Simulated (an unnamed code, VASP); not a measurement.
# One calculation of GaP, two programs

Contents of INCAR:

```
ALGO = Normal ; DIPOL = 0.5 0.5 0.500
EDIFF = 1E-6 ; ENCUT = 520
GGA = PE ; IDIPOL = 3
ISIF = 2 ; ISMEAR = -1
LASPH = T ; LCHARG = F
LDIPOL = T ; LREAL = F
LWAVE = F ; NBANDS = 46
NELM = 60 ; PREC = Accurate
SIGMA = 0.3
```

File KPOINTS:

```
k-points
0
Gamma
  9 9 1
```

The input POSCAR:

```
GaP
1.0
    3.8926748893      0.0000000000      0.0000000000
   -1.9463374447      3.3711553428      0.0000000000
    0.0000000000      0.0000000000     25.3296561479
P Ga
4 4
Direct
    0.0000000000      0.0000000000      0.2960956105
    0.3333333333      0.6666666667      0.4215752348
    0.6666666667      0.3333333333      0.5470548591
    0.0000000000      0.0000000000      0.6725344835
    0.3333333333      0.6666666667      0.3274655165
    0.6666666667      0.3333333333      0.4529451409
    0.0000000000      0.0000000000      0.5784247652
    0.3333333333      0.6666666667      0.7039043895
```

Input for the unnamed code:

```yaml
crystal:
  lattice:
    - [3.8926748893, 0.0, 0.0]
    - [-1.9463374447, 3.3711553428, 0.0]
    - [0.0, 0.0, 25.3296561479]
  atoms:
    - { symbol: P, position: [0.0, 0.0, 0.2960956105] }
    - { symbol: Ga, position: [0.3333333333, 0.6666666667, 0.3274655165] }
    - { symbol: P, position: [0.3333333333, 0.6666666667, 0.4215752348] }
    - { symbol: Ga, position: [0.6666666667, 0.3333333333, 0.4529451409] }
    - { symbol: P, position: [0.6666666667, 0.3333333333, 0.5470548591] }
    - { symbol: Ga, position: [0.0, 0.0, 0.5784247652] }
    - { symbol: P, position: [0.0, 0.0, 0.6725344835] }
    - { symbol: Ga, position: [0.3333333333, 0.6666666667, 0.7039043895] }
basis:
  ecutwfc: 420
kpoints:
  mp_grid: { grid: [9, 9, 1] }
hamiltonian:
  xc: pbe
scf:
  occupations: { method: fermi_dirac, width: 0.3 }
output:
  forces: true
  stress: true
  eigenvalues: true
efield:
  axis: 3
  dipole_correction: true
  ramp_width: 0.04
```

Alike in both runs: task single point; functional PBE; k mesh 9 × 9 × 1; occupations fermi-dirac, width 0.3 eV; no spin polarisation.

```csv
,VASP,unnamed code
version,VASP 6.6.1,unnamed code
potentials or method,"VASP PAW PBE potentials, release 64 (P, Ga_d)","scalar-relativistic, plane waves, PAW"
plane-wave cutoff (eV),520,420
valence electrons in the cell,72,72
```

|  | VASP | unnamed code | unnamed code less VASP |
| --- | --- | --- | --- |
| gap on the k mesh at the Fermi level (eV) | none | none | - |
| rms of the force components (eV/Å) | 0.198 | 0.198 | +0.0003 |

A gap of «none» marks a metal or a gap that the smearing closes. The functional is the same, so the differences come from potentials, cutoffs and numerics.

Cost of the runs:

- unnamed code: 23 s of wall time on 1 thread of an Arm Neoverse V1, started by `dft run input.yaml --threads 1 --pin off --max-ram 2560MiB --backend cpu --events-out ev --progress --plain --runs-dir out`.

Each time is that of a single run on a host shared with other jobs, which can slow it. A time includes anything else that the run computed. The unnamed code was a development build. These times show the scale of the cost.
